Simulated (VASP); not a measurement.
Set up this calculation in VASP 6.6.1, as the native input.

```yaml
Task: single point
Functional: PBE
Potentials_or_basis: VASP PAW PBE potentials, release 64 (Mo_sv, F)
Cutoff: 520 eV
k_mesh: 3 × 3 × 3
Occupations: fermi-dirac, width 0.1 eV
Spin: no spin polarisation
Dipole_correction: no
Further_INCAR_settings: LREAL = Auto; ALGO = Normal; EDIFF = 1e-06; NBANDS = 130
```

The structure of Mo16F (a cell with a defect) lies in POSCAR:

```
Mo16F
1.0
    6.3000000000      0.0000000000      0.0000000000
    0.0000000000      6.3000000000      0.0000000000
    0.0000000000      0.0000000000      6.3000000000
Mo F
16 1
Direct
    0.0046631746      0.0037379365     -0.0000396825
    0.4960277778      0.0037377778     -0.0000390476
    0.0018695238      0.4962769841     -0.0000393651
    0.0024315873      0.0001050794      0.4999609524
    0.2503112698      0.2445725397      0.2456388889
    0.4987788889      0.4962830159     -0.0000395238
    0.4982726984      0.0000966667      0.4999619048
    0.7503177778      0.2482047619      0.2478853968
    0.0302409524      0.4737679365      0.4999606349
    0.2503649206      0.7520306349      0.2484158730
    0.2503112698      0.2445698413      0.7542820635
    0.4702626984      0.4736446032      0.4999590476
    0.7504215873      0.7746038095      0.2199753968
    0.7503176190      0.2482061905      0.7520363492
    0.2503647619      0.7520269841      0.7515057143
    0.7504206349      0.7746052381      0.7799452381
    0.7502125397      0.6241466667      0.4999601587
```

One way to write it, as run:

INCAR

```
  PREC = Accurate
  ENCUT = 520
  EDIFF = 1E-6
  ISMEAR = -1
  SIGMA = 0.1
  LREAL = Auto
  LASPH = T
  NELM = 60
  ALGO = Normal
  ISIF = 2
  LWAVE = F
  LCHARG = F
  GGA = PE
  NBANDS = 130
```

KPOINTS

```
regular mesh
0
Gamma
  3 3 3
```

Potentials or basis: VASP PAW PBE potentials, release 64 (Mo_sv, F).

Run with:

```bash
$ cat potpaw_PBE.64/Mo_sv/POTCAR potpaw_PBE.64/F/POTCAR > POTCAR
$ mpirun -np 1 vasp_std > vasp.out
```

Results of the run:

```yaml
Pressure: 16.1 GPa
Largest_force: 0.046 eV/Å
Band_gap_on_the_k_mesh: zero (an odd number of electrons rules out a gap without spin polarisation)
```

It took 14 min on 1 thread of AMD EPYC 7R43 64-Core Processor (Zen 3), with other jobs on the host, peak memory 0.41 GiB.
